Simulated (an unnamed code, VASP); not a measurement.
# Two plane-wave programs on TiAl

```
Ti Al
1.0
     2.78044    0.00000    0.00000
     0.00000    3.21000    0.00000
     0.00000    0.00000    3.12409
Ti Al
1 1
Cartesian
  0.0000 0.0000 0.0000
  1.3902 1.6050 1.5620
```

Change from the starting cell: normal strain along x -0.1100, normal strain along y +0.0275.

Alike in both runs: task single point; functional LDA; k mesh 14 × 14 × 14; occupations gaussian, width 0.15 eV; no spin polarisation.

|  | VASP | unnamed code |
| --- | --- | --- |
| version | VASP 6.6.1 | unnamed code |
| potentials or method | VASP PAW LDA potentials, release 64 (Ti_sv, Al), cutoff 520 eV | scalar-relativistic, plane waves, PAW |
| valence electrons in the cell | 15 | 15 |

The unnamed code gave:

* gap on the k mesh at the Fermi level (eV): none
* pressure (GPa): 14.1
* traceless stress, the component that is largest in VASP (GPa): -2.25

Problem. Which values does VASP return?

Solution. gap on the k mesh at the Fermi level (eV): none; pressure (GPa): 14.3; traceless stress, the component that is largest in VASP (GPa): -2.23.

LDA's correlation is that of Perdew and Zunger in VASP and of Perdew and Wang (1992) in the unnamed code. A gap of «none» marks a metal or a gap that the smearing closes.

How long it took:

|  | VASP | unnamed code |
| --- | --- | --- |
| wall time | not given | 3.6 s |
| run on | 1 core | 1 thread |
| processor | Intel Xeon 6975P-C (Granite Rapids) | AMD EPYC 9R45 (Zen 5) |
| launch command | `mpirun -np 1 vasp_std > vasp.out` | `dft run input.yaml --threads 1 --pin off --max-ram 2048MiB --backend cpu --events-out ev --progress --plain --runs-dir out` |

Each time is that of a single run on a host shared with other jobs, which can slow it. A time includes anything else that the run computed. The unnamed code was a development build.
